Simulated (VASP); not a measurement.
# SiO2 (P3_121) in VASP: single point with LDA

Aim: the single point of SiO2 with LDA.

Program: VASP 6.6.1. These are calculated values, not measurements. Logs are shortened: lines on timing, memory, paths and dates and some standing lists are left out, and cuts for length are marked.

## Step 1: The cell of the first run

It takes space group P3_121 (No. 152, trigonal). Conventional cell: a = 4.915 Å, b = 4.915 Å, c = 5.431 Å, α = 90.00°, β = 90.00°, γ = 120.00°. Si (site symmetry 2) has 4 O at 1.61 to 1.62 Å within 2.1 Å. Within 2.1 Å of O (site symmetry 1) lie 2 Si at 1.61 to 1.62 Å.

## Step 2: Single point, LDA

Contents of INCAR:

```
SYSTEM = SiO2
PREC = Accurate
ENCUT = 600
EDIFF = 1E-6
ISMEAR = -1
SIGMA = 0.05
LREAL = .False.
LASPH = .True.
NELM = 120
ALGO = Normal
ISIF = 2
LWAVE = .False.
LCHARG = .True.
LELF = .True.
LVHAR = .True.
NBANDS = 34
GGA_COMPAT = .False.
```

Contents of KPOINTS:

```
regular mesh
0
Gamma
  6 6 5
  0 0 0
```

Contents of POSCAR:

```
SiO2
1.0
    4.9149661767      0.0000000000      0.0000000000
   -2.4574830884      4.2564855678      0.0000000000
    0.0000000000      0.0000000000      5.4313011400
Si O
3 6
Direct
    0.4689114100      0.0000000000      0.3333333333
    0.0000000000      0.4689114100      0.6666666667
    0.5310885900      0.5310885900      0.0000000000
    0.8558288200      0.5866057100      0.8817756867
    0.7307768900      0.1441711800      0.5484423533
    0.4133942900      0.2692231100      0.2151090200
    0.1441711800      0.7307768900      0.4515576467
    0.5866057100      0.8558288200      0.1182243133
    0.2692231100      0.4133942900      0.7848909800
```

Potentials or basis: VASP PAW LDA potentials, release 64 (Si, O).

Launch:

```bash
$ cat potpaw_LDA.64/Si/POTCAR potpaw_LDA.64/O/POTCAR > POTCAR
$ mpirun -np 1 vasp_std > vasp.out
```

OUTCAR:

```text
SYSTEM = SiO2
   PREC = Accurate
   ENCUT = 600
   EDIFF = 1E-6
   ISMEAR = -1
   LREAL = .False.
   LASPH = .True.
   NELM = 120
   ISIF = 2

 ion  position               nearest neighbor table
   1  0.469  0.000  0.333-   6 1.61   7 1.61   5 1.62   8 1.62   3 3.06   3 3.06   2 3.06   2 3.06

   2  0.000  0.469  0.667-   9 1.61   5 1.61   4 1.62   7 1.62   3 3.06   3 3.06   1 3.06   1 3.06

   3  0.531  0.531  0.000-   4 1.61   8 1.61   9 1.62   6 1.62   2 3.06   2 3.06   1 3.06   1 3.06

   4  0.856  0.587  0.882-   3 1.61   2 1.62
   5  0.731  0.144  0.548-   2 1.61   1 1.62
   6  0.413  0.269  0.215-   1 1.61   3 1.62
   7  0.144  0.731  0.452-   1 1.61   2 1.62
   8  0.587  0.856  0.118-   3 1.61   1 1.62
   9  0.269  0.413  0.785-   2 1.61   3 1.62

  LATTYP: Found a hexagonal cell.
 ALAT       =     4.9149661767
 C/A-ratio  =     1.1050536148

  Lattice vectors:

 A1 = (   4.9149661767,   0.0000000000,   0.0000000000)
 A2 = (  -2.4574830884,   4.2564855678,   0.0000000000)
 A3 = (   0.0000000000,   0.0000000000,   5.4313011400)

Analysis of symmetry for initial positions (statically):
=====================================================================
 Subroutine PRICEL returns:
 Original cell was already a primitive cell.

 Routine SETGRP: Setting up the symmetry group for a
 hexagonal supercell.

 Subroutine GETGRP returns: Found  6 space group operations
 (whereof  2 operations were pure point group operations)
 out of a pool of 24 trial point group operations.

The static configuration has the point symmetry C_2 .
 The point group associated with its full space group is D_3 .

Analysis of symmetry for dynamics (positions and initial velocities):
=====================================================================
 Subroutine PRICEL returns:
 Original cell was already a primitive cell.

 Routine SETGRP: Setting up the symmetry group for a
 hexagonal supercell.

 Subroutine GETGRP returns: Found  6 space group operations
 (whereof  2 operations were pure point group operations)
 out of a pool of 24 trial point group operations.

The dynamic configuration has the point symmetry C_2 .
 The point group associated with its full space group is D_3 .

 Subroutine INISYM returns: Found  6 space group operations
 (whereof  2 operations are pure point group operations),
 and found     1 'primitive' translations

----------------------------------------------------------------------------------------

                                     Primitive cell

  volume of cell :     113.6254

  direct lattice vectors                    reciprocal lattice vectors
     4.914966177  0.000000000  0.000000000     0.203460200  0.117467801  0.000000000
    -2.457483088  4.256485568  0.000000000     0.000000000  0.234935602  0.000000000
     0.000000000  0.000000000  5.431301140     0.000000000  0.000000000  0.184117944

  length of vectors
     4.914966177  4.914966177  5.431301140     0.234935602  0.234935602  0.184117944

  position of ions in fractional coordinates (direct lattice)
     0.468911410  0.000000000  0.333333333
     0.000000000  0.468911410  0.666666667
     0.531088590  0.531088590  0.000000000
     0.855828820  0.586605710  0.881775687
     0.730776890  0.144171180  0.548442353
     0.413394290  0.269223110  0.215109020
     0.144171180  0.730776890  0.451557647
     0.586605710  0.855828820  0.118224313
     0.269223110  0.413394290  0.784890980

  ion indices of the primitive-cell ions
   primitive index   ion index
                 1           1
                 2           2
                 3           3
                 4           4
                 5           5
                 6           6
                 7           7
                 8           8
                 9           9

----------------------------------------------------------------------------------------

 KPOINTS: regular mesh

Automatic generation of k-mesh.
 Grid dimensions read from file:
 generate k-points for:    6    6    5

 Generating k-lattice:

  Cartesian coordinates                     Fractional coordinates (reciprocal lattice)
     0.033910033  0.019577967  0.000000000     0.166666667 -0.000000000  0.000000000
     0.000000000  0.039155934  0.000000000     0.000000000  0.166666667  0.000000000
     0.000000000  0.000000000  0.036823589     0.000000000  0.000000000  0.200000000

  Length of vectors
     0.039155934  0.039155934  0.036823589

  Shift w.r.t. Gamma in fractional coordinates (k-lattice)
     0.000000000  0.000000000  0.000000000

 Subroutine IBZKPT returns following result:
 ===========================================

 Found     27 irreducible k-points:

 Following reciprocal coordinates:
            Coordinates               Weight
  0.000000  0.000000  0.000000      1.000000
  0.166667 -0.000000  0.000000      6.000000
  0.333333 -0.000000  0.000000      6.000000
  0.500000  0.000000  0.000000      3.000000
  0.166667  0.166667  0.000000      6.000000
  0.333333  0.166667  0.000000     12.000000
[... 16 lines left out ...]
  0.500000  0.000000  0.400000      6.000000
  0.166667  0.166667  0.400000     12.000000
 [... further k-points ...]
   k-points           NKPTS =     27   k-points in BZ     NKDIM =     27   number of bands    NBANDS=     34
   number of dos      NEDOS =    301   number of ions     NIONS =      9
   total plane-waves  NPLWV =  76800
   dimension x,y,z NGX =    40 NGY =   40 NGZ =   48
   dimension x,y,z NGXF=    80 NGYF=   80 NGZF=   96
   ions per type =               3   6
   NGX,Y,Z   is equivalent  to a cutoff of  13.53, 13.53, 14.69 a.u.
   NGXF,Y,Z  is equivalent  to a cutoff of  27.06, 27.06, 29.38 a.u.
 SYSTEM =  SiO2
   PREC   = accura    normal or accurate (medium, high low for compatibility)
   ISTART =      0    job   : 0-new  1-cont  2-samecut
   ICHARG =      2    charge: 1-file 2-atom 10-const
   ISPIN  =      1    spin polarized calculation?
   LNONCOLLINEAR =      F non collinear calculations
   LSORBIT =      F    spin-orbit coupling
   LASPH  =      T    aspherical Exc in radial PAW
   ENCUT  =  600.0 eV  44.10 Ry    6.64 a.u.   9.82  9.82 10.85*2*pi/ulx,y,z
   NELM   =    120;   NELMIN=  2; NELMDL= -5     # of ELM steps
   EDIFF  = 0.1E-05   stopping-criterion for ELM
   LREAL  =      F    real-space projection
   EDIFFG = 0.1E-04   stopping-criterion for IOM
   NSW    =      0    number of steps for IOM
   IBRION =     -1    ionic relax: 0-MD 1-quasi-New 2-CG
   NFREE  =      0    steps in history (QN), initial steepest desc. (CG)
   ISIF   =      2    stress and relaxation
   ISYM   =      2    0-nonsym 1-usesym 2-fastsym
   POTIM  = 0.5000    time-step for ionic-motion
   TEBEG  =    0.0;   TEEND  =   0.0 temperature during run
   PSTRESS=    0.0 pullay stress
   NELECT =      48.0000    total number of electrons
   NUPDOWN=      -1.0000    fix difference up-down
   EMIN   =  10.00;   EMAX   =-10.00  energy-range for DOS
   EFERMI =   0.00;   METHOD = LEGACY
   ISMEAR =    -1;   SIGMA  =   0.05  broadening in eV -4-tet -1-fermi 0-gaus
   EFERMI_NEDOS =   21; number of points for ismear=-14 and -15
   IALGO  =     38    algorithm
   IMIX   =      4    mixing-type and parameters
     AMIX     =   0.40;   BMIX     =  1.00
     AMIX_MAG =   1.60;   BMIX_MAG =  1.00
  volume/ion in A,a.u.               =      12.63        85.20
  Fermi-wavevector in a.u.,A,eV,Ry     =   1.228372  2.321287 20.529814  1.508899
  Thomas-Fermi vector in A             =   2.363300
   LORBIT       =      0    0 simple, 1 ext, 2 COOP (PROOUT), +10 PAW based schemes
   GGA     = CA    functional components
   LHFCALC =     F    Hartree Fock is set to
   AEXX    =    0.0000 exact exchange contribution
   IVDW    =     0    specifies the selected vdW correction
   LEPSILON=     F    determine dielectric tensor
   LRPA    =     F    only Hartree local field effects (RPA)
 non-spin polarized calculation
  energy-cutoff  :      600.00
  volume of cell :      113.63
 maximum number of plane-waves:      3807
 NGX is ok and might be reduce to    40
   NGX = 19   NGY = 19   NGZ = 21

 number of electron      48.0000008 magnetization

 Free energy of the ion-electron system (eV)
  ---------------------------------------------------
  ext. energy  EPLUGINS =         0.00000000
  ---------------------------------------------------
  free energy    TOTEN  =       -77.92959607 eV

  energy without entropy =      -77.92959607  energy(sigma->0) =      -77.92959607

 E-fermi :   1.9308     XC(G=0):  -9.7862

 val. band max:        0.8116546358   @ k =   0.3333   0.3333   0.0000
 cond. band min:       6.5206756721   @ k =   0.0000   0.0000   0.0000
 fundamental gap:      5.7090210363
 Fermi energy:         1.9307991768

 k-point     1 :       0.0000    0.0000    0.0000
  band No.  band energies     occupation
      1     -18.3511      2.00000
      2     -16.7878      2.00000
      3     -16.7878      2.00000
      4     -16.1092      2.00000
      5     -16.0757      2.00000
      6     -16.0757      2.00000
[... 26 lines left out ...]
     33      13.0901      0.00000
     34      13.0901      0.00000

 k-point     2 :       0.1667   -0.0000    0.0000
  band No.  band energies     occupation
      1     -18.2675      2.00000
      2     -16.8802      2.00000
      3     -16.7741      2.00000
      4     -16.1399      2.00000
      5     -16.0947      2.00000
      6     -16.0792      2.00000
[... 26 lines left out ...]
     33      12.8799      0.00000
     34      12.9865      0.00000

 k-point     3 :       0.3333   -0.0000    0.0000
  band No.  band energies     occupation
      1     -18.0429      2.00000
      2     -17.1408      2.00000
      3     -16.7445      2.00000
      4     -16.1755      2.00000
      5     -16.1275      2.00000
      6     -16.0978      2.00000
[... 26 lines left out ...]
     33      12.7930      0.00000
     34      12.9838      0.00000

 k-point     4 :       0.5000    0.0000    0.0000
  band No.  band energies     occupation
      1     -17.8481      2.00000
      2     -17.3599      2.00000
      3     -16.7284      2.00000
      4     -16.1853      2.00000
      5     -16.1430      2.00000
      6     -16.1094      2.00000
[... 26 lines left out ...]
     33      12.4129      0.00000
     34      13.0510      0.00000

 k-point     5 :       0.1667    0.1667    0.0000
  band No.  band energies     occupation
      1     -18.1109      2.00000
      2     -17.0559      2.00000
      3     -16.7600      2.00000
      4     -16.1676      2.00000
      5     -16.1229      2.00000
      6     -16.0888      2.00000
[... 621 lines left out ...]
 k-point    22 :       0.0000    0.3333    0.4000
  band No.  band energies     occupation
      1     -17.8425      2.00000
      2     -17.4988      2.00000
      3     -16.5943      2.00000
      4     -16.1838      2.00000
      5     -16.1304      2.00000
      6     -16.0898      2.00000
[... 26 lines left out ...]
     33      12.1888      0.00000
     34      12.4580      0.00000

 k-point    23 :       0.5000    0.0000    0.4000
  band No.  band energies     occupation
      1     -17.7832      2.00000
      2     -17.3277      2.00000
      3     -16.8536      2.00000
      4     -16.2040      2.00000
      5     -16.1343      2.00000
      6     -16.0992      2.00000
[... 26 lines left out ...]
     33      12.0451      0.00000
     34      12.4461      0.00000

 k-point    24 :       0.1667    0.1667    0.4000
  band No.  band energies     occupation
      1     -17.8771      2.00000
      2     -17.5439      2.00000
      3     -16.5043      2.00000
      4     -16.1673      2.00000
      5     -16.1208      2.00000
      6     -16.0945      2.00000
[... 26 lines left out ...]
     33      12.3909      0.00000
     34      12.6779      0.00000

 [... further k-points ...]
[... 5 lines left out ...]
  --------------------------------------------------------------------------------------
  -------------------------------------------------------------------------------------
  Total       -1.0927554     -1.0927554     -1.3084432      0.0000000      0.0000000     -0.0000000
  in kB      -15.4084143    -15.4084143    -18.4497236      0.0000000      0.0000000     -0.0000000
  external PRESSURE =     -16.4221840 kB  Pullay stress =       0.0000000 kB

 VOLUME and BASIS-vectors are now :
 -----------------------------------------------------------------------------
  energy-cutoff  :      600.00
  volume of cell :      113.63
      direct lattice vectors                 reciprocal lattice vectors
     4.914966177  0.000000000  0.000000000     0.203460200  0.117467801  0.000000000
    -2.457483088  4.256485568  0.000000000     0.000000000  0.234935602  0.000000000
     0.000000000  0.000000000  5.431301140     0.000000000  0.000000000  0.184117944

 POSITION                                       TOTAL-FORCE (eV/Angst)
 -----------------------------------------------------------------------------------
      2.30468      0.00000      1.81043        -0.010993      0.000000      0.000000
     -1.15234      1.99591      3.62087         0.005497     -0.009520     -0.000000
      1.30514      2.26057      0.00000         0.005497      0.009520      0.000000
      2.76480      2.49688      4.78919        -0.028310     -0.024296     -0.012222
      3.23745      0.61366      2.97876        -0.006886      0.036666     -0.012222
      1.37021      1.14594      1.16832         0.035197     -0.012369     -0.012222
     -1.08728      3.11054      2.45255         0.035197      0.012369      0.012222
      0.77996      3.64282      0.64211        -0.006886     -0.036666      0.012222
      0.30731      1.75961      4.26298        -0.028310      0.024296      0.012222
 -----------------------------------------------------------------------------------
    total drift:                                0.000000     -0.000000     -0.000000

  FREE ENERGIE OF THE ION-ELECTRON SYSTEM (eV)
  ---------------------------------------------------
  free  energy   TOTEN  =       -77.9295960743 eV

  energy  without entropy=      -77.9295960742  energy(sigma->0) =      -77.92959607
```

It took 99 s on 1 thread of AMD EPYC 7R13 (Zen 3), shared host; peak memory 0.22 GiB.

Results:

```yaml
Free_energy: -77.9296 eV
Pressure: -1.6 GPa
Largest_force: 0.039 eV/Å
Band_gap_on_the_k_mesh: 5.71 eV (least direct gap 6.03 eV)
```

Forces in eV/Å, atoms in the order of the input:
```
Si  -0.011  0.000  0.000
Si   0.005 -0.010  0.000
Si   0.005  0.010  0.000
O   -0.028 -0.024 -0.012
O   -0.007  0.037 -0.012
O    0.035 -0.012 -0.012
O    0.035  0.012  0.012
O   -0.007 -0.037  0.012
O   -0.028  0.024  0.012
```

Levels at points of the mesh, in eV from the valence-band top:
```tsv
k point	band 20	band 21	band 22	band 23	band 24	band 25	band 26	band 27	band 28	band 29
(0.00, 0.00, 0.00)	-1.01	-1.01	-0.70	-0.32	-0.32	5.71	8.96	8.96	9.45	9.45
(0.50, 0.00, 0.00)	-1.11	-1.04	-0.78	-0.27	-0.04	7.97	8.70	9.37	9.38	10.19
```
